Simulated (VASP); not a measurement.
Input of a VASP 6.6.1 run:

Contents of POSCAR:

```
SiRu
1.0
    2.9733174935      0.0000000000      0.0000000000
    0.0000000000      2.9733174935      0.0000000000
    0.0000000000      0.0000000000      2.9733174935
Ru Si
1 1
Direct
    0.0000000000      0.0000000000      0.0000000000
    0.5000000000      0.5000000000      0.5000000000
```

The input INCAR.step1:

```
SYSTEM = SiRu
ALGO = Normal
EDIFF = 1E-5
ENCUT = 550
GGA = PE
GGA_COMPAT = .FALSE.
ISMEAR = -1
LASPH = .TRUE.
LCHARG = .FALSE.
LREAL = .FALSE.
LWAVE = .TRUE.
NBANDS = 16
NELM = 120
PREC = Accurate
SIGMA = 0.05
```

Contents of INCAR.step2:

```
SYSTEM = SiRu
ALGO = Normal
EDIFF = 1E-6
ENCUT = 550
GGA_COMPAT = .FALSE.
ISIF = 2
ISMEAR = -1
ISTART = 1
LASPH = .TRUE.
LCHARG = .TRUE.
LELF = .TRUE.
LMIXTAU = .TRUE.
LREAL = .FALSE.
LVHAR = .TRUE.
LWAVE = .FALSE.
METAGGA = R2SCAN
NBANDS = 16
NELM = 120
PREC = Accurate
SIGMA = 0.05
```

KPOINTS

```
k-points
0
G
  9 9 9
  0 0 0
```

Potentials or basis: VASP PAW PBE potentials, release 64 (Ru_pv, Si).

Launch:

```bash
$ cat potpaw_PBE.64/Ru_pv/POTCAR potpaw_PBE.64/Si/POTCAR > POTCAR
$ cp INCAR.step1 INCAR
$ mpirun -np 1 vasp_std > vasp.out
$ cp INCAR.step2 INCAR
$ mpirun -np 1 vasp_std > vasp.out
```

(1) What does it give for the pressure?

(2) Estimate the band gap on the k mesh.

Results:

(1) -14.0 GPa.

(2) zero (band 9 reaches 12.69 eV, above the bottom of band 10 at 12.31 eV).

Caveat: the PAW data sets were made with another functional, which shifts forces and pressure a little.

The r2SCAN single point behind this (2 atoms in its input) took 72 s of wall time on one MPI rank of AMD EPYC 7R43 (Zen 3). The host was shared, so the time is rough.
